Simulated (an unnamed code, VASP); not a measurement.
Two plane-wave programs on Te

```
Te
1.0
     3.82029   -2.14820    0.00000
     3.82029    2.14820    0.00000
    -0.09429    0.00000    5.97609
Te
3
Direct
  0.69055 0.69055 0.66119
  0.30945 0.30945 0.33881
  0.00000 0.00000 0.00000
```

Alike in both runs: task single point; functional r2SCAN; k mesh 6 × 6 × 4; occupations gaussian, width 0.1 eV; no spin polarisation.

|  | VASP | unnamed code |
| --- | --- | --- |
| version | VASP 6.6.1 | unnamed code |
| potentials or method | VASP PAW PBE potentials, release 64 (Te) | scalar-relativistic, plane waves, PAW |
| plane-wave cutoff (eV) | 520 | 500 |
| valence electrons in the cell | 18 | 48 |

```csv
,VASP,unnamed code,unnamed code less VASP
gap on the k mesh at the Fermi level (eV),none,none,-
pressure (GPa),0.0,0.1,+0.05
"traceless stress, the component that is largest in VASP (GPa)",0.36,0.35,-0.008
rms of the force components (eV/Å),0.018,0.022,+0.0036
```

VASP's potentials were made for PBE, not for r2SCAN. Atom by atom the forces differ by 0.004 eV/Å (rms over components). A gap of «none» marks a metal or a gap that the smearing closes. VASP's potentials hold 18 valence electrons a cell and the unnamed code's 48, so a difference there can come from the potentials and not from the codes.

Neither program's run includes spin-orbit coupling.

Time and hardware:

|  | VASP | unnamed code |
| --- | --- | --- |
| wall time | not given | 5.3 s |
| run on | 1 core | 4 threads |
| processor | Intel Xeon Platinum 8259CL (Skylake/Cascade Lake) | Arm Neoverse V2 |
| launch command | `mpirun -np 1 vasp_std > vasp.out` | `dft run input.yaml --threads 4 --pin off --max-ram 10240MiB --backend cpu --events-out ev --progress --plain --runs-dir out` |

Each run was timed once on a host shared with other jobs, which can slow it. A run may also have computed things that aren't shown. The unnamed code was a development build. These times show the scale of the cost.
